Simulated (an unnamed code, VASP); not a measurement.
P in VASP and in the unnamed code

```xyz
8
Lattice="3.3100 0.0000 0.0000 0.0000 4.3800 0.0000 0.0000 0.0000 27.3080" Properties=species:S:1:pos:R:3 pbc="T T T"
P     1.6550    4.0276   10.0331
P     0.0000    2.5424   10.0331
P     1.6550    0.3497   12.1682
P     0.0000    1.8403   12.1682
P     0.0000    4.0303   15.1398
P     1.6550    2.5397   15.1398
P     0.0000    0.3524   17.2749
P     1.6550    1.8376   17.2749
```

Alike in both runs: functional PBE; dispersion D3(BJ); k mesh 8 × 6 × 1; occupations gaussian, width 0.05 eV; no spin polarisation.

The unnamed code relaxed the structure, and its values are those at the end. VASP's run is a single point on that final structure, the one shown.

```csv
,VASP,unnamed code
version,VASP 6.6.1,unnamed code
potentials or method,"VASP PAW PBE potentials, release 64 (P)","scalar-relativistic, plane waves, PAW"
plane-wave cutoff (eV),400,420
valence electrons in the cell,40,40
```

|  | VASP | unnamed code | unnamed code less VASP |
| --- | --- | --- | --- |
| gap on the k mesh at the Fermi level (eV) | 0.24 | 0.22 | -0.018 |
| rms of the force components (eV/Å) | 0.030 | 0.002 | -0.0278 |

How long it took:

- unnamed code: 156 s of wall time on 1 thread of an Arm Neoverse N1, started by `dft run input.yaml --threads 1 --pin off --max-ram 2211MiB --backend cpu --events-out ev --progress --plain --runs-dir out`.

Each run was timed once on a host shared with other jobs, which can slow it. The unnamed code's time covers its whole relaxation, of 4 steps. The unnamed code was a development build.
